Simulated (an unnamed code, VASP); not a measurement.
Si3N4: VASP beside the unnamed code

```
CELL_PARAMETERS angstrom
7.62465 0.00000 0.00000
-3.81232 6.60314 0.00000
0.00000 0.00000 2.91048
ATOMIC_POSITIONS crystal
Si 0.76757 0.17395 0.25000
Si 0.59362 0.76757 0.75000
Si 0.82605 0.59362 0.25000
Si 0.23243 0.82605 0.75000
Si 0.40638 0.23243 0.25000
Si 0.17395 0.40638 0.75000
N 0.02963 0.33000 0.25000
N 0.69963 0.02963 0.75000
N 0.67000 0.69963 0.25000
N 0.97037 0.67000 0.75000
N 0.30037 0.97037 0.25000
N 0.33000 0.30037 0.75000
N 0.66667 0.33333 0.25000
N 0.33333 0.66667 0.75000
```

Alike in both runs: functional PBEsol; k mesh 6 × 6 × 8; no spin polarisation.

The unnamed code relaxed the structure, and its values are those at the end. VASP's run is a single point on that final structure, the one shown.

```csv
,VASP,unnamed code
version,VASP 6.6.1,unnamed code
potentials or method,"VASP PAW PBE potentials, release 64 (Si, N)","scalar-relativistic, plane waves, PAW"
plane-wave cutoff (eV),520,420
occupations,"gaussian, width 0.01 eV",fixed
valence electrons in the cell,64,64
```

```tsv
	VASP	unnamed code	unnamed code less VASP
gap on the k mesh at the Fermi level (eV)	4.19	4.20	+0.010
least direct gap on the mesh (eV)	4.38	4.39	+0.010
pressure (GPa)	0.2	0.0	-0.21
```

VASP's potentials were made for PBE, not for PBEsol.

Time and hardware:

|  | VASP | unnamed code |
| --- | --- | --- |
| wall time | not given | 47 s |
| run on | 1 core | 4 threads |
| processor | Intel Xeon 8259CL | AMD EPYC (Zen 3) |
| launch command | `mpirun -np 1 vasp_std > vasp.out` | `dft run input.yaml --threads 4 --pin off --max-ram 10240MiB --backend cpu --events-out ev --progress --plain --runs-dir out` |

Each time is that of a single run on a shared host, so it is rough. The unnamed code's time covers its whole relaxation, of 4 steps. The unnamed code was a development build.
